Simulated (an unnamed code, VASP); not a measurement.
## Two plane-wave programs on TiO2

```xyz
6
Lattice="4.4605 0.0000 0.0000 0.0000 4.4605 0.0000 0.0000 0.0000 3.2120" Properties=species:S:1:pos:R:3 pbc="T T T"
Ti    0.0000    0.0000    0.0000
Ti    2.2302    2.2302    1.6060
O     1.3609    1.3609    0.0000
O     0.8694    3.5911    1.6060
O     3.0996    3.0996    0.0000
O     3.5911    0.8694    1.6060
```

Alike in both runs: task single point; functional PBE; k mesh 8 × 8 × 10; occupations gaussian, width 0.05 eV; no spin polarisation.

```csv
,VASP,unnamed code
version,VASP 6.6.1,unnamed code
potentials or method,"VASP PAW PBE potentials, release 64 (Ti_sv, O)","scalar-relativistic, plane waves, PAW"
plane-wave cutoff (eV),520,520
valence electrons in the cell,48,48
```

|  | VASP | unnamed code | unnamed code less VASP |
| --- | --- | --- | --- |
| gap on the k mesh at the Fermi level (eV) | 1.80 | 1.84 | +0.033 |
| least direct gap on the mesh (eV) | 1.80 | 1.84 | +0.033 |
| pressure (GPa) | -2.4 | -3.1 | -0.64 |
| traceless stress, the component that is largest in VASP (GPa) | -17.06 | -17.11 | -0.052 |
| rms of the force components (eV/Å) | 0.006 | 0.012 | +0.0064 |

Atom by atom the forces differ by 0.006 eV/Å (rms over components).

Cost of the runs:

- unnamed code: 12 s of wall time on 2 threads of an Arm Neoverse N1, started by `dft run input.yaml --threads 2 --pin off --max-ram 4096MiB --backend cpu --events-out ev --progress --plain --runs-dir out`.

Each time is that of a single run on a shared host, so it is rough. A time includes anything else that the run computed. The unnamed code was a development build.
